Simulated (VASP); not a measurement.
Here is a VASP 6.6.1 calculation.

Contents of INCAR:

```
  PREC = Accurate
  ENCUT = 600
  EDIFF = 1E-6
  ISMEAR = 0
  SIGMA = 0.1
  LREAL = F
  LASPH = T
  NELM = 200
  ALGO = Normal
  ISIF = 2
  LWAVE = F
  LCHARG = F
  GGA = PE
  NBANDS = 69
  GGA_COMPAT = F
  LMAXMIX = 6
  KPAR = 4
```

KPOINTS

```
Automatic mesh
0
Gamma
  10 4 4
```

The input POSCAR:

```
TmGa3Hg3As2N4
1.0
    3.2137475086     -0.0028149555      0.0225472362
    1.4759691935      8.2508056029     -0.0037311882
    1.4332167400      0.5997843266      9.6991318100
Tm Ga Hg As N
1 3 3 2 4
Direct
    0.7545965250      0.9388556738      0.0431423146
    0.0359856008      0.3179125098      0.0616477931
    0.9632883916      0.6929883904      0.8500896589
    0.6331510505      0.3447049909      0.8242539758
    0.8564759357      0.3077690902      0.4139770747
    0.3131068278      0.6319440873      0.2308628224
    0.0558371068      0.7879297729      0.5856285933
    0.1409005393      0.9215016865      0.3096216713
    0.7997333570      0.1513888840      0.6413336182
    0.0558921185      0.4612699130      0.8753654568
    0.9047553488      0.4389462358      0.2220590894
    0.3717207070      0.8030184854      0.9356763171
    0.6145564913      0.2017702800      0.0063416143
```

Potentials or basis: VASP PAW PBE potentials, release 64 (Tm_3, Ga_d, Hg, As, N), 4f in core.

The run is started by

```sh
$ cat potpaw_PBE.64/Tm_3/POTCAR potpaw_PBE.64/Ga_d/POTCAR potpaw_PBE.64/Hg/POTCAR potpaw_PBE.64/As/POTCAR potpaw_PBE.64/N/POTCAR > POTCAR
$ mpirun -np 4 vasp_std > vasp.out
```

Q: Estimate the band gap on the k mesh.

A: Zero (bands 57 and 58 overlap by 2.06 eV).

Q: What does it give for the pressure?

A: 0.5 GPa.

Q: What does it give for the largest force?

A: 0.160 eV/Å.

Forces in eV/Å, atoms in the order of the input:
```
Tm   0.014 -0.045  0.061
Ga   0.004  0.010  0.020
Ga   0.000 -0.013  0.009
Ga  -0.003  0.017 -0.008
Hg  -0.009 -0.052  0.097
Hg  -0.003  0.042  0.001
Hg   0.000 -0.006  0.001
As   0.001  0.056  0.030
As   0.001 -0.041  0.053
N    0.001  0.020 -0.017
N    0.012 -0.028 -0.157
N   -0.008 -0.071 -0.074
N   -0.007  0.111 -0.016
```

Caveat: the cell differs from its parent crystal (atoms taken out); spin-orbit coupling is left out, which moves the levels of the heavy elements; the 4f electrons are frozen in the core, so they carry no moment and show no levels; the run has no spin polarisation. Spin polarisation is off, so any magnetic state and its effect on volume and gap are missing.

The PBE single point behind this (13 atoms in its input) needed 13 min of wall time on 4 MPI ranks of Intel Xeon Platinum 8259CL (Skylake/Cascade Lake). The host was shared, so the time is rough.
